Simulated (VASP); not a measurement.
Here is a VASP 6.6.1 calculation.

Contents of INCAR:

```
ALGO = Normal
EDIFF = 1E-6
ENCUT = 600
GGA = PE
GGA_COMPAT = False
ISIF = 2
ISMEAR = 0
LASPH = True
LCHARG = True
LELF = True
LREAL = False
LVHAR = True
LWAVE = False
NBANDS = 28
NELM = 120
PREC = Accurate
SIGMA = 0.01
```

Contents of KPOINTS:

```
k-points
0
Gamma
  4 4 4
```

The input POSCAR:

```
BaTiO3
1.0
    4.0314793688      0.0000000000      0.0000000000
    0.0000000000      4.0314793688      0.0000000000
    0.0000000000      0.0000000000      4.0498235172
Ba Ti O
1 1 3
Direct
    0.0000000000      0.0000000000     -0.0028076589
    0.5000000000      0.5000000000      0.4812163697
    0.5000000000      0.5000000000      0.0294734289
    0.5000000000      0.0000000000      0.5175589302
    0.0000000000      0.5000000000      0.5175589302
```

Potentials or basis: VASP PAW PBE potentials, release 64 (Ba_sv, Ti_sv, O).

The run is started by

```sh
$ cat potpaw_PBE.64/Ba_sv/POTCAR potpaw_PBE.64/Ti_sv/POTCAR potpaw_PBE.64/O/POTCAR > POTCAR
$ mpirun -np 1 vasp_std > vasp.out
```

(1) Estimate the band gap on the k mesh.

(2) Estimate the pressure.

(3) What does it give for the largest force?

Answers

(1) 1.76 eV (least direct gap 2.17 eV).

(2) 1.5 GPa.

(3) 0.069 eV/Å.

Caveat: spin-orbit coupling is left out, which moves the levels of the heavy elements.

The PBE single point behind this (5 atoms in its input) took 36 s of wall time on one MPI rank of Intel Xeon 8481C. The host was shared, so the time is rough.
